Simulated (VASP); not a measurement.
**BeCd3S2: single point with PBE**

The system is BeCd3S2.

```
CELL_PARAMETERS angstrom
-2.87881 2.87881 4.82764
2.87881 -2.87881 4.82764
2.87881 2.87881 -4.82764
ATOMIC_POSITIONS crystal
Be 0.00000 0.00000 0.00000
Cd 0.50000 0.50000 0.00000
Cd 0.50000 0.00000 0.50000
Cd 0.00000 0.50000 0.50000
S 0.75000 0.25000 0.50000
S 0.25000 0.75000 0.50000
```

The cell was generated, and may not be a known phase.

| Quantity | Value |
| --- | --- |
| Program | VASP 6.6.1 |
| Task | single point |
| Functional | PBE |
| Potentials or basis | VASP PAW PBE potentials, release 64 (Be, Cd_sv_GW, S) |
| Cutoff | 630 eV |
| k mesh | 10 × 10 × 10 |
| Occupations | gaussian, width 0.1 eV |
| Spin | no spin polarisation |
| Dipole correction | no |
| Further INCAR settings | ALGO = Normal; EDIFF = 1e-06; NBANDS = 46 |

The pressure is -0.1 GPa and the band gap on the k mesh is zero (bands 37 and 38 overlap by 1.43 eV).

Stress tensor (GPa, compression positive):
```
-0.10  0.00  0.00
 0.00 -0.10  0.00
 0.00  0.00 -0.18
```

Levels at points of the mesh, in eV from the Fermi level:
```tsv
k point	band 35	band 36	band 37	band 38	band 39	band 40
(0.00, 0.00, 0.00)	-0.92	-0.92	-0.57	-0.57	-0.06	2.61
(0.50, 0.00, 0.00)	-1.38	-0.23	-0.17	1.24	1.77	1.87
(0.50, 0.50, 0.00)	-1.68	-0.55	-0.06	0.02	2.64	3.30
(0.50, 0.50, 0.50)	-0.20	-0.20	0.87	0.91	1.26	1.26
```

Wall time 40 min on 1 thread of Intel(R) Xeon(R) Platinum 8259CL CPU @ 2.50GHz (Skylake/Cascade Lake) (shared host), peak memory 1 GiB.
